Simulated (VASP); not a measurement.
# O2 in VASP: single point with PBE

Aim: the single point of O2 with PBE.

Everything below comes from runs of VASP 6.6.1. Logs are shortened: lines on timing, memory, paths and dates and some standing lists are left out, and cuts for length are marked.

## (1) The cell of the first run

The cell holds a molecule in a box, 2 atoms: a = 12.000 Å, b = 12.300 Å, c = 12.600 Å, α = 90.00°, β = 90.00°, γ = 90.00°.

## (2) Single point, PBE, collinear spin, ferromagnetic start

INCAR reads:

```
SYSTEM = O
  PREC = Accurate
  ENCUT = 520
  EDIFF = 1E-6
  ISMEAR = -1
  SIGMA = 0.01
  LREAL = .False.
  LASPH = .True.
  NELM = 200
  ALGO = Normal
  ISIF = 2
  LWAVE = .False.
  LCHARG = .True.
  ISPIN = 2
  MAGMOM = 0.563 0.563
  LORBIT = 11
  GGA = PE
  LELF = .True.
  LVHAR = .True.
  NBANDS = 17
  GGA_COMPAT = .False.
  NELMDL = -8
```

KPOINTS reads:

```
Automatic mesh
0
Gamma
  1 1 1
  0 0 0
```

POSCAR reads:

```
O
1.0
   12.0000000000      0.0000000000      0.0000000000
    0.0000000000     12.3000000000      0.0000000000
    0.0000000000      0.0000000000     12.6000000000
O
2
Direct
    0.5000000000      0.5000000000      0.4516241598
    0.5000000000      0.5000000000      0.5483758402
```

Potentials or basis: VASP PAW PBE potentials, release 64 (O).

The run is started by

```sh
$ cat potpaw_PBE.64/O/POTCAR > POTCAR
$ mpirun -np 1 vasp_gam > vasp.out
```

OUTCAR:

```text
SYSTEM = O
   PREC = Accurate
   ENCUT = 520
   EDIFF = 1E-6
   ISMEAR = -1
   LREAL = .False.
   LASPH = .True.
   NELM = 200
   ISIF = 2
   ISPIN = 2
   LORBIT = 11
   GGA = PE
   NELMDL = -8

 ion  position               nearest neighbor table
   1  0.500  0.500  0.452-   2 1.22
   2  0.500  0.500  0.548-   1 1.22

  LATTYP: Found a simple orthorhombic cell.
 ALAT       =    12.0000000000
 B/A-ratio  =     1.0250000000
 C/A-ratio  =     1.0500000000

  Lattice vectors:

 A1 = (  12.0000000000,   0.0000000000,   0.0000000000)
 A2 = (   0.0000000000,  12.3000000000,   0.0000000000)
 A3 = (   0.0000000000,   0.0000000000,  12.6000000000)

Analysis of symmetry for initial positions (statically):
=====================================================================
 Subroutine PRICEL returns:
 Original cell was already a primitive cell.

 Routine SETGRP: Setting up the symmetry group for a
 simple orthorhombic supercell.

 Subroutine GETGRP returns: Found  8 space group operations
 (whereof  8 operations were pure point group operations)
 out of a pool of  8 trial point group operations.

The static configuration has the point symmetry D_2h.

Analysis of symmetry for dynamics (positions and initial velocities):
=====================================================================
 Subroutine PRICEL returns:
 Original cell was already a primitive cell.

 Routine SETGRP: Setting up the symmetry group for a
 simple orthorhombic supercell.

 Subroutine GETGRP returns: Found  8 space group operations
 (whereof  8 operations were pure point group operations)
 out of a pool of  8 trial point group operations.

The dynamic configuration has the point symmetry D_2h.

Analysis of structural, dynamic, and magnetic symmetry:
=====================================================================
 Subroutine PRICEL returns:
 Original cell was already a primitive cell.

 Routine SETGRP: Setting up the symmetry group for a
 simple orthorhombic supercell.

 Subroutine GETGRP returns: Found  8 space group operations
 (whereof  8 operations were pure point group operations)
 out of a pool of  8 trial point group operations.

The overall configuration has the point symmetry D_2h.

 Subroutine INISYM returns: Found  8 space group operations
 (whereof  8 operations are pure point group operations),
 and found     1 'primitive' translations

----------------------------------------------------------------------------------------
[... 89 lines left out ...]
     AMIX_MAG =   1.60;   BMIX_MAG =  1.00
  volume/ion in A,a.u.               =     929.88      6275.14
  Fermi-wavevector in a.u.,A,eV,Ry     =   0.304778  0.575946  1.263836  0.092889
  Thomas-Fermi vector in A             =   1.177187
   LORBIT       =     11    0 simple, 1 ext, 2 COOP (PROOUT), +10 PAW based schemes
   GGA     = PE    functional components
   LHFCALC =     F    Hartree Fock is set to
   AEXX    =    0.0000 exact exchange contribution
   IVDW    =     0    specifies the selected vdW correction
   LEPSILON=     F    determine dielectric tensor
   LRPA    =     F    only Hartree local field effects (RPA)
 spin polarized calculation
  energy-cutoff  :      520.00
  volume of cell :     1859.76
 maximum number of plane-waves:     25042
 NGX is ok and might be reduce to    90

 number of electron      11.9999999 magnetization       2.0000161

 Free energy of the ion-electron system (eV)
  ---------------------------------------------------
  ext. energy  EPLUGINS =         0.00000000
  ---------------------------------------------------
  free energy    TOTEN  =        -9.87723118 eV

  energy without entropy =       -9.87723118  energy(sigma->0) =       -9.87723118

 E-fermi :  -6.5250     XC(G=0):  -0.3146

 val. band max:       -6.8484865161   @ k =   0.0000   0.0000   0.0000
 cond. band min:      -4.5411546777   @ k =   0.0000   0.0000   0.0000
 fundamental gap:      2.3073318384
 Fermi energy:        -6.5250127483

 spin component 1

 k-point     1 :       0.0000    0.0000    0.0000
  band No.  band energies     occupation
      1     -32.7852      1.00000
      2     -20.5143      1.00000
      3     -13.4074      1.00000
      4     -13.3946      1.00000
      5     -13.3945      1.00000
      6      -6.8485      1.00000
[... 9 lines left out ...]
     16       1.6650      0.00000
     17       1.6891      0.00000
 Fermi energy:        -6.5250127483

 spin component 2

 k-point     1 :       0.0000    0.0000    0.0000
  band No.  band energies     occupation
      1     -31.5813      1.00000
      2     -18.7192      1.00000
      3     -12.5029      1.00000
      4     -11.5314      1.00000
      5     -11.5314      1.00000
      6      -4.5412      0.00000
[... 9 lines left out ...]
     16       1.7175      0.00000
     17       1.7421      0.00000

------------------------ aborting loop because EDIFF is reached ----------------------------------------

  FORCE on cell =-STRESS in cart. coord.  units (eV):
  Direction    XX          YY          ZZ          XY          YZ          ZX
  --------------------------------------------------------------------------------------
  -------------------------------------------------------------------------------------
  Total       -0.0690310     -0.0686879      1.2327725     -0.0000000      0.0000000      0.0000000
  in kB       -0.0594700     -0.0591744      1.0620296     -0.0000000      0.0000000      0.0000000
  external PRESSURE =       0.3144617 kB  Pullay stress =       0.0000000 kB

 VOLUME and BASIS-vectors are now :
 -----------------------------------------------------------------------------
  energy-cutoff  :      520.00
  volume of cell :     1859.76
      direct lattice vectors                 reciprocal lattice vectors
    12.000000000  0.000000000  0.000000000     0.083333333  0.000000000  0.000000000
     0.000000000 12.300000000  0.000000000     0.000000000  0.081300813  0.000000000
     0.000000000  0.000000000 12.600000000     0.000000000  0.000000000  0.079365079

 POSITION                                       TOTAL-FORCE (eV/Angst)
 -----------------------------------------------------------------------------------
      6.00000      6.15000      5.69046         0.000000      0.000000     -1.072806
      6.00000      6.15000      6.90954         0.000000      0.000000      1.072806
 -----------------------------------------------------------------------------------
    total drift:                                0.000000     -0.000000      0.000000

  FREE ENERGIE OF THE ION-ELECTRON SYSTEM (eV)
  ---------------------------------------------------
  free  energy   TOTEN  =        -9.8772311808 eV

  energy  without entropy=       -9.8772311808  energy(sigma->0) =       -9.87723118

 total charge

# of ion       s       p       d       tot
------------------------------------------
    1        1.612   3.297   0.000   4.908
    2        1.612   3.297   0.000   4.908
--------------------------------------------------
tot          3.223   6.594   0.000   9.817

 magnetization (x)

# of ion       s       p       d       tot
------------------------------------------
    1        0.010   0.798   0.000   0.809
    2        0.010   0.798   0.000   0.809
--------------------------------------------------
tot          0.020   1.597   0.000   1.617
```

OSZICAR:

```text
N       E                     dE             d eps       ncg     rms          rms(c)
DAV:   1     0.137699427241E+03    0.13770E+03   -0.24205E+03    84   0.349E+02
DAV:   2     0.376323463177E+02   -0.10007E+03   -0.97875E+02   119   0.618E+01
[... 19 lines left out ...]
DAV:  22    -0.987721240768E+01   -0.20150E-04   -0.20658E-07    69   0.188E-03    0.375E-04
DAV:  23    -0.987722067135E+01   -0.82637E-05   -0.15915E-07    77   0.155E-03    0.193E-04
DAV:  24    -0.987722516048E+01   -0.44891E-05   -0.49621E-08    70   0.884E-04    0.147E-04
DAV:  25    -0.987722935485E+01   -0.41944E-05   -0.36218E-08    77   0.670E-04    0.786E-05
DAV:  26    -0.987723076388E+01   -0.14090E-05   -0.27187E-08    69   0.523E-04    0.380E-05
DAV:  27    -0.987723118076E+01   -0.41688E-06    0.41257E-10    78   0.228E-04
   1 F= -.98772312E+01 E0= -.98772312E+01  d E =-.592500E-14  mag=     2.0000
```

stdout:

```text
POSCAR found type information on POSCAR O
 POSCAR found :  1 types and       2 ions
 scaLAPACK will be used
 LDA part: xc-table for (Slater+PW92), standard interpolation
 POSCAR, INCAR and KPOINTS ok, starting setup
 FFT: planning ... GRIDC
 FFT: planning ... GRID_SOFT
 FFT: planning ... GRID
 WAVECAR not read
 entering main loop
```

Run time: 6.3 min. Hardware: 1 thread of Intel Xeon 8481C, shared host; peak memory 1.8 GiB.

What came out:

```yaml
Free_energy: -9.8772 eV
Largest_force: 1.073 eV/Å
Gap_between_the_frontier_levels: 2.31 eV
Net_moment: 2.00 μB per cell
Site_moments: O +0.81 μB
Valence_electrons_inside_the_program's_atomic_spheres: O 4.91
```

Forces in eV/Å, atoms in the order of the input:
```
O    0.000  0.000 -1.073
O    0.000  0.000  1.073
```

Levels at points of the mesh, in eV from the valence-band top:
Spin up:
```
           k point  band 3  band 4  band 5  band 6  band 7  band 8  band 9  band 10  band 11  band 12
(0.00, 0.00, 0.00)   -6.56   -6.55   -6.55    0.00    0.00    6.59    7.40     7.47     7.60     7.64
```
Spin down:
| k point | band 3 | band 4 | band 5 | band 6 | band 7 | band 8 |
| --- | --- | --- | --- | --- | --- | --- |
| (0.00, 0.00, 0.00) | -5.65 | -4.68 | -4.68 | 2.31 | 2.31 | 6.70 |

Caveat: the standard files for N, O and F lose accuracy on very short bonds.
